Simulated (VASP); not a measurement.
Write the native input for VASP 6.6.1 that does the following.

```
Task                   : single point
Functional             : PBE
Potentials or basis    : VASP PAW PBE potentials, release 64 (Be, Cd, Se)
Cutoff                 : 600 eV
k mesh                 : 6 × 6 × 4
Occupations            : gaussian, width 0.2 eV
Spin                   : no spin polarisation
Dipole correction      : no
Further INCAR settings : ALGO = Normal; EDIFF = 1e-06; NBANDS = 19
```

The structure of Be2CdSe lies in POSCAR:

```
Be2CdSe
1.0
    3.3930578369      0.0000000000      0.0000000000
   -1.6965289184      2.9384742832      0.0000000000
    0.0000000000      0.0000000000      6.7103830748
Be Cd Se
2 1 1
Direct
    0.3333333333      0.6666666667      0.2924245893
    0.6666666667      0.3333333333      0.7075754107
    0.0000000000      0.0000000000      0.0000000000
    0.0000000000      0.0000000000      0.5000000000
```

The input as run:

INCAR

```
PREC = Accurate
ENCUT = 600
EDIFF = 1E-6
ISMEAR = 0
SIGMA = 0.2
LREAL = False
LASPH = True
NELM = 120
ALGO = Normal
ISIF = 2
LWAVE = False
LCHARG = True
GGA = PE
LELF = True
LVHAR = True
NBANDS = 19
GGA_COMPAT = False
```

KPOINTS

```
Automatic mesh
0
Gamma
  6 6 4
```

Potentials or basis: VASP PAW PBE potentials, release 64 (Be, Cd, Se).

Command:

```sh
$ cat potpaw_PBE.64/Be/POTCAR potpaw_PBE.64/Cd/POTCAR potpaw_PBE.64/Se/POTCAR > POTCAR
$ mpirun -np 1 vasp_std > vasp.out
```

It gave:

The pressure is 0.1 GPa, the largest force is 0.007 eV/Å and the band gap on the k mesh is zero (bands 11 and 12 overlap by 1.52 eV).

It took 33 s on 1 thread of Intel Xeon 8481C, with other jobs on the host, peak memory 0.21 GiB.
